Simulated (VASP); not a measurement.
# WS2 in VASP: single point with LDA

Aim: the single point of WS2 with LDA.

All numbers are computed with VASP 6.6.1; they aren't measurements. Logs are shortened: lines on timing, memory, paths and dates and some standing lists are left out, and cuts for length are marked.

## 1. The cell of the first run

The cell holds a slab with vacuum, 6 atoms: a = 3.058 Å, b = 2.901 Å, c = 22.831 Å, α = 87.45°, β = 83.38°, γ = 114.95°.

## 2. Single point, LDA

INCAR

```
SYSTEM = WS2
PREC = Accurate ; ENCUT = 520
EDIFF = 1E-7 ; ISMEAR = 0
SIGMA = 0.05 ; LREAL = .False.
LASPH = .True. ; NELM = 100
ALGO = Normal ; ISIF = 2
LWAVE = .False. ; LCHARG = .False.
GGA = CA ; NBANDS = 35
```

KPOINTS

```
Automatic mesh
0
Gamma
  12 12 2
  0 0 0
```

POSCAR

```
WS2
1.0
    3.0482563621      0.1719529230      0.1719529230
   -1.3752125815      2.5538909853      0.0629391381
    1.2838415798      1.2838415798     22.7590098241
W S
2 4
Direct
    0.3333333333      0.6666666667      0.6302757360
    0.6666666667      0.3333333333      0.3697242640
    0.3333333333      0.6666666667      0.3028928957
    0.6666666667      0.3333333333      0.5633280735
    0.3333333333      0.6666666667      0.4366719265
    0.6666666667      0.3333333333      0.6971071043
```

Potentials or basis: VASP PAW LDA potentials, release 64 (W_sv, S).

Started as:

```sh
$ cat potpaw_LDA.64/W_sv/POTCAR potpaw_LDA.64/S/POTCAR > POTCAR
$ mpirun -np 1 vasp_std > vasp.out
```

OUTCAR:

```text
SYSTEM = WS2
   PREC = Accurate
   ENCUT = 520
   EDIFF = 1E-7
   ISMEAR = 0
   LREAL = .False.
   LASPH = .True.
   NELM = 100
   ISIF = 2
   GGA = CA

 ion  position               nearest neighbor table
   1  0.333  0.667  0.630-   4 2.20   6 2.22   4 2.22   6 2.32   6 2.46   4 2.57
   2  0.667  0.333  0.370-   5 2.20   3 2.22   5 2.22   3 2.32   3 2.46   5 2.57
   3  0.333  0.667  0.303-   2 2.22   2 2.32   2 2.46
   4  0.667  0.333  0.563-   1 2.20   1 2.22   1 2.57
   5  0.333  0.667  0.437-   2 2.20   2 2.22   2 2.57
   6  0.667  0.333  0.697-   1 2.22   1 2.32   1 2.46

  LATTYP: Found a triclinic cell.
 ALAT       =     3.0579408864
 B/A-ratio  =     1.0487258502
 C/A-ratio  =     7.3819559057
 COS(alpha) =     0.0097926456
 COS(beta)  =     0.0353294168
 COS(gamma) =     0.5719568263

  Lattice vectors:

 A1 = (   3.0482563621,   0.1719529230,   0.1719529230)
 A2 = (   1.6730437806,   2.7258439083,   0.2348920611)
 A3 = (  -0.3892022008,  -1.4420023285,  22.5241177630)

Analysis of symmetry for initial positions (statically):
=====================================================================
 Subroutine PRICEL returns:
 Original cell was already a primitive cell.

 Routine SETGRP: Setting up the symmetry group for a
 triclinic supercell.

 Subroutine GETGRP returns: Found  2 space group operations
 (whereof  2 operations were pure point group operations)
 out of a pool of  2 trial point group operations.

The static configuration has the point symmetry S_2 .

Analysis of symmetry for dynamics (positions and initial velocities):
=====================================================================
 Subroutine PRICEL returns:
 Original cell was already a primitive cell.

 Routine SETGRP: Setting up the symmetry group for a
 triclinic supercell.

 Subroutine GETGRP returns: Found  2 space group operations
 (whereof  2 operations were pure point group operations)
 out of a pool of  2 trial point group operations.

The dynamic configuration has the point symmetry S_2 .

 Subroutine INISYM returns: Found  2 space group operations
 (whereof  2 operations are pure point group operations),
 and found     1 'primitive' translations

----------------------------------------------------------------------------------------

                                     Primitive cell

  volume of cell :     181.4590

  direct lattice vectors                    reciprocal lattice vectors
     3.048256362  0.171952923  0.171952923     0.319869642  0.172927659 -0.027798822
    -1.375212582  2.553890985  0.062939138    -0.020350150  0.381102813 -0.020350150
     1.283841580  1.283841580 22.759009824    -0.002360459 -0.002360459  0.044204951

  length of vectors
     3.057940886  2.901298010 22.831316795     0.364682517  0.382187927  0.044330816

  position of ions in fractional coordinates (direct lattice)
     0.333333333  0.666666667  0.630275736
     0.666666667  0.333333333  0.369724264
     0.333333333  0.666666667  0.302892896
     0.666666667  0.333333333  0.563328074
     0.333333333  0.666666667  0.436671926
     0.666666667  0.333333333  0.697107104

  ion indices of the primitive-cell ions
   primitive index   ion index
                 1           1
                 2           2
                 3           3
                 4           4
                 5           5
                 6           6

----------------------------------------------------------------------------------------

 KPOINTS: Automatic mesh

Automatic generation of k-mesh.
 Grid dimensions read from file:
 generate k-points for:   12   12    2

 Generating k-lattice:

  Cartesian coordinates                     Fractional coordinates (reciprocal lattice)
     0.026655804  0.014410638 -0.002316569     0.083333333 -0.000000000  0.000000000
    -0.001695846  0.031758568 -0.001695846    -0.000000000  0.083333333 -0.000000000
    -0.001180229 -0.001180229  0.022102475    -0.000000000  0.000000000  0.500000000

  Length of vectors
     0.030390210  0.031848994  0.022165408

  Shift w.r.t. Gamma in fractional coordinates (k-lattice)
     0.000000000  0.000000000  0.000000000

 Subroutine IBZKPT returns following result:
 ===========================================

 Found    148 irreducible k-points:

 Following reciprocal coordinates:
            Coordinates               Weight
  0.000000  0.000000  0.000000      1.000000
  0.083333 -0.000000 -0.000000      2.000000
  0.166667  0.000000 -0.000000      2.000000
  0.250000  0.000000 -0.000000      2.000000
  0.333333  0.000000 -0.000000      2.000000
  0.416667  0.000000 -0.000000      2.000000
[... 16 lines left out ...]
  0.250000  0.166667 -0.000000      2.000000
  0.333333  0.166667  0.000000      2.000000
 [... further k-points ...]
   k-points           NKPTS =    148   k-points in BZ     NKDIM =    148   number of bands    NBANDS=     35
   number of dos      NEDOS =    301   number of ions     NIONS =      6
   total plane-waves  NPLWV = 103680
   dimension x,y,z NGX =    24 NGY =   24 NGZ =  180
   dimension x,y,z NGXF=    48 NGYF=   48 NGZF=  360
   ions per type =               2   4
   NGX,Y,Z   is equivalent  to a cutoff of  13.05, 13.75, 13.11 a.u.
   NGXF,Y,Z  is equivalent  to a cutoff of  26.10, 27.50, 26.21 a.u.
 SYSTEM =  WS2
   PREC   = accura    normal or accurate (medium, high low for compatibility)
   ISTART =      0    job   : 0-new  1-cont  2-samecut
   ICHARG =      2    charge: 1-file 2-atom 10-const
   ISPIN  =      1    spin polarized calculation?
   LNONCOLLINEAR =      F non collinear calculations
   LSORBIT =      F    spin-orbit coupling
   LASPH  =      T    aspherical Exc in radial PAW
   ENCUT  =  520.0 eV  38.22 Ry    6.18 a.u.   5.69  5.39 42.45*2*pi/ulx,y,z
   NELM   =    100;   NELMIN=  2; NELMDL= -5     # of ELM steps
   EDIFF  = 0.1E-06   stopping-criterion for ELM
   LREAL  =      F    real-space projection
   EDIFFG = 0.1E-05   stopping-criterion for IOM
   NSW    =      0    number of steps for IOM
   IBRION =     -1    ionic relax: 0-MD 1-quasi-New 2-CG
   NFREE  =      0    steps in history (QN), initial steepest desc. (CG)
   ISIF   =      2    stress and relaxation
   ISYM   =      2    0-nonsym 1-usesym 2-fastsym
   POTIM  = 0.5000    time-step for ionic-motion
   TEBEG  =    0.0;   TEEND  =   0.0 temperature during run
   PSTRESS=    0.0 pullay stress
   NELECT =      52.0000    total number of electrons
   NUPDOWN=      -1.0000    fix difference up-down
   EMIN   =  10.00;   EMAX   =-10.00  energy-range for DOS
   EFERMI =   0.00;   METHOD = LEGACY
   ISMEAR =     0;   SIGMA  =   0.05  broadening in eV -4-tet -1-fermi 0-gaus
   EFERMI_NEDOS =   21; number of points for ismear=-14 and -15
   IALGO  =     38    algorithm
   IMIX   =      4    mixing-type and parameters
     AMIX     =   0.40;   BMIX     =  1.00
     AMIX_MAG =   1.60;   BMIX_MAG =  1.00
  volume/ion in A,a.u.               =      30.24       204.09
  Fermi-wavevector in a.u.,A,eV,Ry     =   1.079319  2.039617 15.849825  1.164929
  Thomas-Fermi vector in A             =   2.215281
   LORBIT       =      0    0 simple, 1 ext, 2 COOP (PROOUT), +10 PAW based schemes
   GGA     = CA    functional components
   LHFCALC =     F    Hartree Fock is set to
   AEXX    =    0.0000 exact exchange contribution
   IVDW    =     0    specifies the selected vdW correction
   LEPSILON=     F    determine dielectric tensor
   LRPA    =     F    only Hartree local field effects (RPA)
 non-spin polarized calculation
 Gauss-broadening in eV      SIGMA  =   0.05
  energy-cutoff  :      520.00
  volume of cell :      181.46
 maximum number of plane-waves:      4936
   NGX = 11   NGY = 11   NGZ = 85

 number of electron      51.9999997 magnetization

 Free energy of the ion-electron system (eV)
  ---------------------------------------------------
  ext. energy  EPLUGINS =         0.00000000
  ---------------------------------------------------
  free energy    TOTEN  =       -50.04374231 eV

  energy without entropy =      -50.04374231  energy(sigma->0) =      -50.04374231

 E-fermi :   2.4655     XC(G=0):  -6.6500

 val. band max:        2.1197374012   @ k =  -0.0000  -0.0000   0.5000
 cond. band min:       3.1170477147   @ k =  -0.1667   0.2500   0.5000
 fundamental gap:      0.9973103135
 Fermi energy:         2.4654834395

 k-point     1 :       0.0000    0.0000    0.0000
  band No.  band energies     occupation
      1     -71.7761      2.00000
      2     -71.7761      2.00000
      3     -36.5284      2.00000
      4     -36.5283      2.00000
      5     -36.2676      2.00000
      6     -36.2676      2.00000
[... 27 lines left out ...]
     34       6.0280      0.00000
     35       6.8157      0.00000

 k-point     2 :       0.0833   -0.0000   -0.0000
  band No.  band energies     occupation
      1     -71.7745      2.00000
      2     -71.7744      2.00000
      3     -36.5235      2.00000
      4     -36.5234      2.00000
      5     -36.2976      2.00000
      6     -36.2976      2.00000
[... 27 lines left out ...]
     34       6.1484      0.00000
     35       6.9941      0.00000

 k-point     3 :       0.1667    0.0000   -0.0000
  band No.  band energies     occupation
      1     -71.7700      2.00000
      2     -71.7700      2.00000
      3     -36.5125      2.00000
      4     -36.5124      2.00000
      5     -36.3781      2.00000
      6     -36.3781      2.00000
[... 27 lines left out ...]
     34       6.4225      0.00000
     35       7.4274      0.00000
[... 723 lines left out ...]
 k-point    23 :       0.2500    0.1667   -0.0000
  band No.  band energies     occupation
      1     -71.7522      2.00000
      2     -71.7522      2.00000
      3     -36.5877      2.00000
      4     -36.5877      2.00000
      5     -36.4336      2.00000
      6     -36.4336      2.00000
[... 27 lines left out ...]
     34       7.0761      0.00000
     35       8.8891      0.00000

 k-point    24 :       0.3333    0.1667    0.0000
  band No.  band energies     occupation
      1     -71.7476      2.00000
      2     -71.7476      2.00000
      3     -36.6575      2.00000
      4     -36.6575      2.00000
      5     -36.4217      2.00000
      6     -36.4216      2.00000
[... 27 lines left out ...]
     34       7.3350      0.00000
     35       8.2995      0.00000

 [... further k-points ...]

------------------------ aborting loop because EDIFF is reached ----------------------------------------

  FORCE on cell =-STRESS in cart. coord.  units (eV):
  Direction    XX          YY          ZZ          XY          YZ          ZX
  --------------------------------------------------------------------------------------
  -------------------------------------------------------------------------------------
  Total       14.1421197     15.6434861     15.0828654     -7.6936289    -12.5392247    -12.8565593
  in kB      124.8666824    138.1228731    133.1729190    -67.9302631   -110.7140530   -113.5159323
  external PRESSURE =     132.0541582 kB  Pullay stress =       0.0000000 kB

 VOLUME and BASIS-vectors are now :
 -----------------------------------------------------------------------------
  energy-cutoff  :      520.00
  volume of cell :      181.46
      direct lattice vectors                 reciprocal lattice vectors
     3.048256362  0.171952923  0.171952923     0.319869642  0.172927659 -0.027798822
    -1.375212582  2.553890985  0.062939138    -0.020350150  0.381102813 -0.020350150
     1.283841580  1.283841580 22.759009824    -0.002360459 -0.002360459  0.044204951

 POSITION                                       TOTAL-FORCE (eV/Angst)
 -----------------------------------------------------------------------------------
      0.90845      2.56909     14.44373        -0.348118      0.087871      1.089586
      2.04843      1.44060      8.55017         0.348118     -0.087871     -1.089586
      0.48814      2.14878      6.99282         1.937639      2.137366     -2.106127
      2.29699      1.68916     12.95640         2.138634      1.946003     -3.039704
      0.65989      2.32053     10.03750        -2.138634     -1.946003      3.039704
      2.46874      1.86091     16.00108        -1.937639     -2.137366      2.106127
 -----------------------------------------------------------------------------------
    total drift:                                0.000000      0.000000     -0.000000

  FREE ENERGIE OF THE ION-ELECTRON SYSTEM (eV)
  ---------------------------------------------------
  free  energy   TOTEN  =       -50.0437423083 eV

  energy  without entropy=      -50.0437423083  energy(sigma->0) =      -50.04374231
```

It took 28 min on 1 thread of AMD EPYC (Zen 3), shared host; peak memory 0.74 GiB.

What came out:

```yaml
Free_energy: -50.0437 eV
Largest_force: 4.195 eV/Å
Band_gap_on_the_k_mesh: 1.00 eV (least direct gap 1.36 eV)
```

Forces on the atoms (eV/Å):
```
W   -0.348  0.088  1.090
W    0.348 -0.088 -1.090
S    1.938  2.137 -2.106
S    2.139  1.946 -3.040
S   -2.139 -1.946  3.040
S   -1.938 -2.137  2.106
```

Levels at points of the mesh, in eV from the valence-band top:
| k point | band 23 | band 24 | band 25 | band 26 | band 27 | band 28 | band 29 | band 30 |
| --- | --- | --- | --- | --- | --- | --- | --- | --- |
| (0.00, 0.00, 0.00) | -2.08 | -1.86 | -1.07 | 0.00 | 1.36 | 1.55 | 2.38 | 2.48 |
| (0.50, 0.00, 0.00) | -2.12 | -1.25 | -0.95 | -0.87 | 2.29 | 2.32 | 2.70 | 3.15 |
| (0.00, 0.50, 0.00) | -1.71 | -1.59 | -1.42 | -1.38 | 1.80 | 1.82 | 2.87 | 2.99 |
| (0.50, 0.50, 0.00) | -2.41 | -2.37 | -1.29 | -1.27 | 2.31 | 2.55 | 2.67 | 2.73 |
| (0.00, 0.00, 0.50) | -2.08 | -1.86 | -1.07 | 0.00 | 1.36 | 1.55 | 2.38 | 2.48 |
| (0.50, 0.00, 0.50) | -2.12 | -1.25 | -0.95 | -0.87 | 2.29 | 2.32 | 2.70 | 3.15 |
| (0.00, 0.50, 0.50) | -1.71 | -1.59 | -1.42 | -1.38 | 1.80 | 1.82 | 2.87 | 3.00 |
| (0.50, 0.50, 0.50) | -2.41 | -2.37 | -1.29 | -1.27 | 2.31 | 2.55 | 2.67 | 2.73 |

Caveat: there is no dipole correction, which matters where the two faces differ; spin-orbit coupling is left out, which moves the levels of the heavy elements.
